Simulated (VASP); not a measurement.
# AlRu (Pm-3m) in VASP: settings compared, part 2 of 2

VASP 6.6.1. The steps go on from the part before.

### Step 3. Single point, PBE+D3(BJ)

This run uses another cell than the first one, of 13.14 Å³/atom.

INCAR reads:

```
SYSTEM = AlRu
PREC     = Accurate       ! precision mode
ENCUT    = 500            ! plane-wave cutoff, eV
EDIFF    = 1E-6           ! SCF threshold, eV
ISMEAR   = -1             ! smearing method
SIGMA    = 0.05           ! smearing width, eV
LREAL    = .False.        ! projectors in reciprocal space
LASPH    = .True.         ! aspherical terms in the spheres
NELM     = 120            ! most SCF steps
ALGO     = Normal         ! electronic algorithm
ISIF     = 2              ! what is computed and relaxed
LWAVE    = .False.        ! write WAVECAR
LCHARG   = .False.        ! write CHGCAR
GGA      = PE             ! functional
IVDW     = 12             ! dispersion correction
NBANDS   = 16             ! bands
GGA_COMPAT= .False.
```

KPOINTS reads:

```
Automatic mesh
0
Gamma
  9 9 9
  0 0 0
```

POSCAR reads:

```
AlRu
1.0
    2.9733506234      0.0000000000      0.0000000000
    0.0000000000      2.9733506234      0.0000000000
    0.0000000000      0.0000000000      2.9733506234
Ru Al
1 1
Direct
    0.5000000000      0.5000000000      0.5000000000
    0.0000000000      0.0000000000      0.0000000000
```

Potentials or basis: VASP PAW PBE potentials, release 64 (Ru_pv, Al).

The run is started by

```console
> cat potpaw_PBE.64/Ru_pv/POTCAR potpaw_PBE.64/Al/POTCAR > POTCAR
> mpirun -np 1 vasp_std > vasp.out
```

OUTCAR:

```text
SYSTEM = AlRu
   PREC = Accurate
   ENCUT = 500
   EDIFF = 1E-6
   ISMEAR = -1
   LREAL = .False.
   LASPH = .True.
   NELM = 120
   ISIF = 2
   GGA = PE
   IVDW = 12
 IVDW          = 12

 ion  position               nearest neighbor table
   1  0.500  0.500  0.500-   2 2.57   2 2.57   2 2.57   2 2.57   2 2.57   2 2.57   2 2.57   2 2.57

   2  0.000  0.000  0.000-   1 2.57   1 2.57   1 2.57   1 2.57   1 2.57   1 2.57   1 2.57   1 2.57

  LATTYP: Found a simple cubic cell.
 ALAT       =     2.9733506234

  Lattice vectors:

 A1 = (   2.9733506234,   0.0000000000,   0.0000000000)
[... 643 lines left out ...]

 Edisp (eV)   -1.04981

 E8    (eV) :    -0.4754

  FORCE on cell =-STRESS in cart. coord.  units (eV):
  Direction    XX          YY          ZZ          XY          YZ          ZX
  --------------------------------------------------------------------------------------
  -------------------------------------------------------------------------------------
  Total      -0.01196    -0.01196    -0.01196    -0.00000    -0.00000     0.00000
  in kB      -0.72873    -0.72873    -0.72873    -0.00000    -0.00000     0.00000
  external pressure =       -0.73 kB  Pullay stress =        0.00 kB

 VOLUME and BASIS-vectors are now :
 -----------------------------------------------------------------------------
  energy-cutoff  :      500.00
  volume of cell :       26.29
      direct lattice vectors                 reciprocal lattice vectors
     2.973350623  0.000000000  0.000000000     0.336320914  0.000000000  0.000000000
     0.000000000  2.973350623  0.000000000     0.000000000  0.336320914  0.000000000
     0.000000000  0.000000000  2.973350623     0.000000000  0.000000000  0.336320914

 POSITION                                       TOTAL-FORCE (eV/Angst)
 -----------------------------------------------------------------------------------
      1.48668      1.48668      1.48668         0.000000      0.000000      0.000000
      0.00000      0.00000      0.00000         0.000000      0.000000      0.000000
 -----------------------------------------------------------------------------------
    total drift:                                0.000000     -0.000000     -0.000000

  FREE ENERGIE OF THE ION-ELECTRON SYSTEM (eV)
  ---------------------------------------------------
  free  energy   TOTEN  =       -15.2960732618 eV

  energy  without entropy=      -15.2810528504  energy(sigma->0) =      -15.28856306
```

OSZICAR:

```text
N       E                     dE             d eps       ncg     rms          rms(c)
DAV:   1     0.113482380201E+03    0.11348E+03   -0.89223E+03  1160   0.957E+02
DAV:   2    -0.130736028805E+02   -0.12656E+03   -0.12064E+03  1344   0.288E+02
DAV:   3    -0.149334782196E+02   -0.18599E+01   -0.18556E+01  1504   0.363E+01
DAV:   4    -0.149471367865E+02   -0.13659E-01   -0.13642E-01  1360   0.326E+00
DAV:   5    -0.149473405440E+02   -0.20376E-03   -0.20290E-03  1400   0.381E-01    0.127E+01
DAV:   6    -0.143307542831E+02    0.61659E+00   -0.22848E+00  1240   0.165E+01    0.236E+00
DAV:   7    -0.142629319922E+02    0.67822E-01   -0.17553E-01  1160   0.470E+00    0.213E+00
DAV:   8    -0.142467239284E+02    0.16208E-01   -0.18676E-02  1344   0.124E+00    0.206E-01
DAV:   9    -0.142462704936E+02    0.45343E-03   -0.88451E-04  1360   0.297E-01    0.133E-01
DAV:  10    -0.142462631358E+02    0.73577E-05   -0.43706E-05  1272   0.699E-02    0.134E-02
DAV:  11    -0.142462621954E+02    0.94046E-06   -0.10738E-06  1192   0.735E-03
   1 F= -.15296073E+02 E0= -.15288563E+02  d E =-.150204E-01
```

Run time: 9.2 s. Hardware: 1 thread of Intel Xeon 8259CL, shared host; peak memory 0.15 GiB.

What came out:

| Quantity | Value |
| --- | --- |
| Free energy | -15.2961 eV |
| Pressure | -0.1 GPa |
| Band gap on the k mesh | zero (an odd number of electrons rules out a gap without spin polarisation) |
| Dispersion energy per atom | -0.525 eV |

### Step 4. Single point, PBE+D4

This run uses another cell than the first one, of 13.21 Å³/atom.

INCAR reads:

```
SYSTEM = AlRu
ALGO = Normal
EDIFF = 1E-6
ENCUT = 500
GGA = PE
GGA_COMPAT = .False.
ISIF = 2
ISMEAR = -1
IVDW = 13
LASPH = .True.
LCHARG = .False.
LREAL = .False.
LWAVE = .False.
NBANDS = 16
NELM = 120
PREC = Accurate
SIGMA = 0.05
```

KPOINTS reads:

```
k-points
0
Gamma
  9 9 9
  0 0 0
```

POSCAR reads:

```
AlRu
1.0
    2.9780776555      0.0000000000      0.0000000000
    0.0000000000      2.9780776555      0.0000000000
    0.0000000000      0.0000000000      2.9780776555
Ru Al
1 1
Direct
    0.5000000000      0.5000000000      0.5000000000
    0.0000000000      0.0000000000      0.0000000000
```

The run is started by

```console
> cat potpaw_PBE.64/Ru_pv/POTCAR potpaw_PBE.64/Al/POTCAR > POTCAR
> mpirun -np 1 vasp_std > vasp.out
```

Wall time 9.6 s (1 thread of Intel Xeon 8259CL, shared host); peak memory 0.14 GiB.

The run converged. Its results:

* Free energy: -15.2108 eV
* Pressure: -0.1 GPa
* Band gap on the k mesh: zero (an odd number of electrons rules out a gap without spin polarisation)
* Dispersion energy per atom: -0.480 eV

Levels at points of the mesh, in eV from the Fermi level:
```
           k point  band 5  band 6  band 7  band 8  band 9  band 10  band 11  band 12  band 13  band 14
(0.00, 0.00, 0.00)   -3.56   -3.56    0.24    0.24    0.24     6.23     6.23     6.23    11.14    11.14
```

### Step 5. Relaxation of cell and atoms, PBE+D3(BJ)

INCAR reads:

```
SYSTEM = AlRu
PREC     = Accurate       ! precision mode
ENCUT    = 500            ! plane-wave cutoff, eV
EDIFF    = 1E-7           ! SCF threshold, eV
ISMEAR   = -1             ! smearing method
SIGMA    = 0.05           ! smearing width, eV
LREAL    = .False.        ! projectors in reciprocal space
LASPH    = .True.         ! aspherical terms in the spheres
NELM     = 120            ! most SCF steps
ALGO     = Normal         ! electronic algorithm
ISIF     = 3              ! what is computed and relaxed
LWAVE    = .False.        ! write WAVECAR
LCHARG   = .False.        ! write CHGCAR
GGA      = PE             ! functional
IVDW     = 12             ! dispersion correction
IBRION   = 2              ! ionic algorithm
NSW      = 60             ! ionic steps
EDIFFG   = -0.01          ! ionic threshold
GGA_COMPAT= .False.      
NELMIN   = 4
```

KPOINTS reads:

```
regular mesh
0
Gamma
  9 9 9
  0 0 0
```

POSCAR reads:

```
AlRu
1.0
    2.9916000000      0.0000000000      0.0000000000
    0.0000000000      2.9916000000      0.0000000000
    0.0000000000      0.0000000000      2.9916000000
Ru Al
1 1
Direct
    0.5000000000      0.5000000000      0.5000000000
    0.0000000000      0.0000000000      0.0000000000
```

The run is started by

```console
> cat potpaw_PBE.64/Ru_pv/POTCAR potpaw_PBE.64/Al/POTCAR > POTCAR
> mpirun -np 1 vasp_std > vasp.out
```

Wall time 20 s (1 thread of Intel Xeon 8259CL, shared host); peak memory 0.16 GiB.

It converged, with:

```
Free energy                           : -15.2963 eV
Relaxed volume                        : 13.14 Å³/atom
Relaxed cell                          : a = 2.973 Å, b = 2.973 Å, c = 2.973 Å, α = 90.00°, β = 90.00°, γ = 90.00°
Space group after relaxing (to 0.1 Å) : Pm-3m (No. 221)
Energy gained by relaxing             : 3.1 meV/atom
Ionic steps                           : 3
Pressure after relaxing               : 0.0 GPa
Band gap on the k mesh                : zero (an odd number of electrons rules out a gap without spin polarisation)
Dispersion energy per atom            : -0.525 eV
```

The path:
| step | energy change (eV) | largest force (eV/Å) | pressure (GPa) | volume (Å³) |
| --- | --- | --- | --- | --- |
| 1 | 0.0000 | 0.0000 | -3.92 | 26.77 |
| 2 | 0.0095 | 0.0000 | 6.85 | 25.52 |
| 3 | -0.0062 | 0.0000 | -0.02 | 26.28 |

Final structure:
```xyz
2
Lattice="2.9732 0.0000 0.0000 0.0000 2.9732 0.0000 0.0000 0.0000 2.9732" Properties=species:S:1:pos:R:3 pbc="T T T"
Ru    1.4866    1.4866    1.4866
Al    0.0000    0.0000    0.0000
```

Levels at points of the mesh, in eV from the Fermi level:
```tsv
k point	band 7	band 8	band 9	band 10	band 11	band 12
(0.00, 0.00, 0.00)	0.25	0.25	0.25	6.25	6.25	6.25
```

### Step 6. Summary

| task | level | cell | smearing | gap on the mesh (eV) | pressure (GPa) |
| --- | --- | --- | --- | --- | --- |
| single point | PBE | a = 2.992 Å, 2 atoms | gaussian 0.026 eV | none | 2.5 |
| single point | PBE+D3(BJ) | a = 2.973 Å, 2 atoms | fermi-dirac 0.05 eV | none | -0.1 |
| single point | PBE+D4 | a = 2.978 Å, 2 atoms | fermi-dirac 0.05 eV | none | -0.1 |
| relaxation of cell and atoms | PBE+D3(BJ) | relaxed from a = 2.992 Å, 2 atoms | fermi-dirac 0.05 eV | none | 0.0 |

Alike in all rows: potentials or basis VASP PAW PBE potentials, release 64 (Ru_pv, Al); no spin polarisation; k mesh 9 × 9 × 9; cutoff (eV) 500.

Total energies depend on the potentials used, so only differences within one code and one set of settings carry meaning.
